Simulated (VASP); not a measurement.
# MgIn2N2 (R-3m) in VASP: a series of runs, part 2 of 2

VASP 6.6.1. Earlier steps stand in the parts before.

### 5 Single point, PBE

This run uses another cell than the first one, of 15.02 Å³/atom.

The input, INCAR:

```
SYSTEM = MgIn2N2
  ALGO = Normal
  EDIFF = 1E-6
  ENCUT = 600
  GGA = PE
  GGA_COMPAT = .False.
  ISIF = 2
  ISMEAR = -4
  LASPH = .True.
  LCHARG = .False.
  LREAL = .False.
  LWAVE = .False.
  NBANDS = 27
  NELM = 120
  PREC = Accurate
  SIGMA = 0.1
```

The input, KPOINTS:

```
k-points
0
Gamma
  3 3 3
  0 0 0
```

The input, POSCAR:

```
MgIn2N2
1.0
    1.6701479908      0.9642603921      7.7724938132
   -1.6701479908      0.9642603921      7.7724938132
    0.0000000000     -1.9285207842      7.7724938132
Mg In N
1 2 2
Direct
    0.0000000000      0.0000000000      0.0000000000
    0.4390066700      0.4390066700      0.4390066700
    0.5609933300      0.5609933300      0.5609933300
    0.2772766700      0.2772766700      0.2772766700
    0.7227233300      0.7227233300      0.7227233300
```

Potentials or basis: VASP PAW PBE potentials, release 64 (Mg, In_d, N).

On the command line:

```console
cat potpaw_PBE.64/Mg/POTCAR potpaw_PBE.64/In_d/POTCAR potpaw_PBE.64/N/POTCAR > POTCAR
mpirun -np 1 vasp_std > vasp.out
```

OUTCAR:

```text
SYSTEM = MgIn2N2
   EDIFF = 1E-6
   ENCUT = 600
   GGA = PE
   ISIF = 2
   ISMEAR = -4
   LASPH = .True.
   LREAL = .False.
   NELM = 120
   PREC = Accurate

 ion  position               nearest neighbor table
   1  0.000  0.000  0.000-   5 2.33   5 2.33   4 2.33   4 2.33   5 2.33   4 2.33   2 3.13   3 3.13
                             2 3.13   3 3.13   2 3.13   3 3.13
   2  0.439  0.439  0.439-   5 2.25   5 2.25   5 2.25   3 2.84   1 3.13   1 3.13   1 3.13
   3  0.561  0.561  0.561-   4 2.25   4 2.25   4 2.25   2 2.84   1 3.13   1 3.13   1 3.13
   4  0.277  0.277  0.277-   3 2.25   3 2.25   3 2.25   1 2.33   1 2.33   1 2.33
   5  0.723  0.723  0.723-   2 2.25   2 2.25   2 2.25   1 2.33   1 2.33   1 2.33

[... 366 lines left out ...]
  Total        0.3178794      0.3178794     -0.6438525      0.0000000     -0.0000000      0.0000000
  in kB        6.7812852      6.7812852    -13.7352332      0.0000000     -0.0000000      0.0000000
  external PRESSURE =      -0.0575542 kB  Pullay stress =       0.0000000 kB

 VOLUME and BASIS-vectors are now :
 -----------------------------------------------------------------------------
  energy-cutoff  :      600.00
  volume of cell :       75.10
      direct lattice vectors                 reciprocal lattice vectors
     1.670147991  0.964260392  7.772493813     0.299374668  0.172844045  0.042886278
    -1.670147991  0.964260392  7.772493813    -0.299374668  0.172844045  0.042886278
     0.000000000 -1.928520784  7.772493813     0.000000000 -0.345688090  0.042886278

 POSITION                                       TOTAL-FORCE (eV/Angst)
 -----------------------------------------------------------------------------------
      0.00000      0.00000      0.00000         0.000000      0.000000      0.000000
      0.00000      0.00000     10.23653         0.000000      0.000000     -0.109089
      0.00000      0.00000     13.08095         0.000000      0.000000      0.109089
      0.00000      0.00000      6.46539         0.000000      0.000000      0.069083
      0.00000      0.00000     16.85209         0.000000     -0.000000     -0.069083
 -----------------------------------------------------------------------------------
    total drift:                                0.000000      0.000000     -0.000000

  FREE ENERGIE OF THE ION-ELECTRON SYSTEM (eV)
  ---------------------------------------------------
  free  energy   TOTEN  =       -23.7502497077 eV

  energy  without entropy=      -23.7502497077  energy(sigma->0) =      -23.75024971
```

OSZICAR:

```text
N       E                     dE             d eps       ncg     rms          rms(c)
DAV:   1     0.374024448515E+03    0.37402E+03   -0.20259E+04   332   0.205E+03
DAV:   2     0.247030117094E+02   -0.34932E+03   -0.33523E+03   332   0.445E+02
DAV:   3    -0.260050642683E+02   -0.50708E+02   -0.49808E+02   388   0.170E+02
DAV:   4    -0.288253918870E+02   -0.28203E+01   -0.27973E+01   400   0.397E+01
DAV:   5    -0.289127369813E+02   -0.87345E-01   -0.87295E-01   429   0.720E+00    0.141E+01
DAV:   6    -0.237164887762E+02    0.51962E+01   -0.18479E+01   543   0.506E+01    0.106E+01
DAV:   7    -0.238069849654E+02   -0.90496E-01   -0.27600E+00   374   0.117E+01    0.343E+00
DAV:   8    -0.237698367874E+02    0.37148E-01   -0.25461E-01   501   0.338E+00    0.200E+00
DAV:   9    -0.237533890730E+02    0.16448E-01   -0.38455E-02   490   0.266E+00    0.641E-01
DAV:  10    -0.237499764206E+02    0.34127E-02   -0.18244E-02   514   0.153E+00    0.198E-01
DAV:  11    -0.237501948599E+02   -0.21844E-03   -0.30494E-03   417   0.477E-01    0.208E-01
DAV:  12    -0.237502269060E+02   -0.32046E-04   -0.13608E-04   413   0.806E-02    0.131E-01
DAV:  13    -0.237502495456E+02   -0.22640E-04   -0.55074E-05   445   0.654E-02    0.196E-02
DAV:  14    -0.237502497077E+02   -0.16203E-06   -0.78922E-06   469   0.248E-02
   1 F= -.23750250E+02 E0= -.23750250E+02  d E =0.000000E+00
```

stdout:

```text
POSCAR found type information on POSCAR MgInN
 POSCAR found :  3 types and       5 ions
 scaLAPACK will be used
 LDA part: xc-table for (Slater+PW92), standard interpolation
 POSCAR, INCAR and KPOINTS ok, starting setup
 FFT: planning ... GRIDC
 FFT: planning ... GRID_SOFT
 FFT: planning ... GRID
 WAVECAR not read
 entering main loop
```

Run time: 82 s. Hardware: 1 thread of Intel Xeon 8481C, shared host; peak memory 0.54 GiB.

What came out:

```yaml
Free_energy: -23.7502 eV
Pressure: 0.0 GPa
Largest_force: 0.109 eV/Å
Band_gap_on_the_k_mesh: 1.16 eV
```

Forces on the atoms (eV/Å):
```
Mg   0.000  0.000  0.000
In   0.000  0.000 -0.109
In   0.000  0.000  0.109
N    0.000  0.000  0.069
N    0.000  0.000 -0.069
```

Stress tensor (GPa, compression positive):
```
 0.68  0.00  0.00
 0.00  0.68  0.00
 0.00  0.00 -1.37
```

Caveat: the k points lie up to 0.73 Å⁻¹ apart; spin-orbit coupling is left out, which moves the levels of the heavy elements. A k mesh can miss the band edges.

### 6 Single point, PBE+D3(BJ)

This run uses another cell than the first one, of 14.90 Å³/atom.

The input, INCAR:

```
SYSTEM = MgIn2N2
PREC = Accurate ; ENCUT = 600
EDIFF = 1E-6 ; ISMEAR = 1
SIGMA = 0.1 ; LREAL = .FALSE.
LASPH = .TRUE. ; NELM = 120
ALGO = Normal ; ISIF = 2
LWAVE = .FALSE. ; LCHARG = .TRUE.
GGA = PE ; IVDW = 12
LELF = .TRUE. ; LVHAR = .TRUE.
NBANDS = 27 ; GGA_COMPAT = .FALSE.
```

The input, KPOINTS:

```
Automatic mesh
0
G
  2 2 2
  0 0 0
```

POSCAR: that of step 5 with these lines changed.

```diff
@@ -2,5 +2,5 @@
 1.0
-    1.6701479908      0.9642603921      7.7724938132
-   -1.6701479908      0.9642603921      7.7724938132
-    0.0000000000     -1.9285207842      7.7724938132
+    1.6656823332      0.9616821434      7.7517116450
+   -1.6656823332      0.9616821434      7.7517116450
+    0.0000000000     -1.9233642869      7.7517116450
 Mg In N
```

Potentials or basis: VASP PAW PBE potentials, release 64 (Mg, In_d, N).

On the command line:

```console
cat potpaw_PBE.64/Mg/POTCAR potpaw_PBE.64/In_d/POTCAR potpaw_PBE.64/N/POTCAR > POTCAR
mpirun -np 1 vasp_std > vasp.out
```

Run time: 2.1 min. Hardware: 1 thread of Intel Xeon (Emerald Rapids), shared host; peak memory 0.5 GiB.

It converged, with:

| Property | Result |
| --- | --- |
| Free energy | -24.0754 eV |
| Pressure | -2.6 GPa |
| Largest force | 0.603 eV/Å |
| Band gap on the k mesh | 0.10 eV |
| Dispersion energy per atom | -0.298 eV |

Forces on the atoms (eV/Å):
```
Mg   0.000  0.000  0.000
In   0.000  0.000  0.530
In   0.000  0.000 -0.530
N    0.000  0.000  0.603
N    0.000  0.000 -0.603
```

Stress tensor (GPa, compression positive):
```
 0.41  0.00  0.00
 0.00  0.41  0.00
 0.00  0.00 -8.73
```

Levels at points of the mesh, in eV from the valence-band top:
```
           k point  band 15  band 16  band 17  band 18  band 19  band 20  band 21  band 22  band 23  band 24
(0.00, 0.00, 0.00)    -2.28    -0.55    -0.55    -0.25    -0.25     1.97     2.97     5.54     8.83     8.83
(0.50, 0.00, 0.00)    -3.19    -2.62    -1.62    -1.29    -0.65     2.24     2.70     3.46     6.39     7.54
(0.50, 0.50, 0.00)    -2.76    -2.23    -1.72    -1.55    -1.18     1.22     3.73     4.32     6.24     7.10
(0.50, 0.50, 0.50)    -0.57    -0.57    -0.23    -0.23     0.00     0.10     3.30     6.08     9.16     9.16
```

Caveat: the k points lie up to 1.10 Å⁻¹ apart, too coarse for converged energies, forces and pressures; spin-orbit coupling is left out, which moves the levels of the heavy elements.

### 7 Overview

```csv
level,U,cell,k mesh,smearing,gap on the mesh (eV),pressure (GPa),largest force (eV/Å)
PBE,-,"a = 9.147 Å, angles 24.1°, 5 atoms","1 × 1 × 2, shifted",gaussian 0.0022 eV,-,-16.0,1.29
PBE,-,"a = 8.008 Å, angles 24.1°, 5 atoms",3 × 3 × 3,gaussian 0.1 eV,1.16,0.0,0.11
BLYP+U,In d U = 1.6 eV,"a = 8.008 Å, angles 24.1°, 5 atoms",2 × 2 × 2,gaussian 0.1 eV,0.11,3.4,0.55
PBE,-,"a = 8.008 Å, angles 24.1°, 5 atoms",3 × 3 × 3,tetrahedron,1.16,0.0,0.11
PBE+D3(BJ),-,"a = 7.987 Å, angles 24.1°, 5 atoms",2 × 2 × 2,methfessel-paxton 0.1 eV,0.10,-2.6,0.60
```

Alike in all rows: task single point; potentials or basis VASP PAW PBE potentials, release 64 (Mg, In_d, N); no spin polarisation; cutoff (eV) 600.

Caveats: all runs use coarse meshes; spin-orbit coupling is left out, which moves the levels of the heavy elements; forces of over 1 eV/Å act on the atoms, so gaps and moduli don't describe the material at rest (at least some runs); the PAW data sets were made with another functional, which shifts forces and pressure a little (at least some runs).

Absolute energies hang on the potentials; compare differences alone.
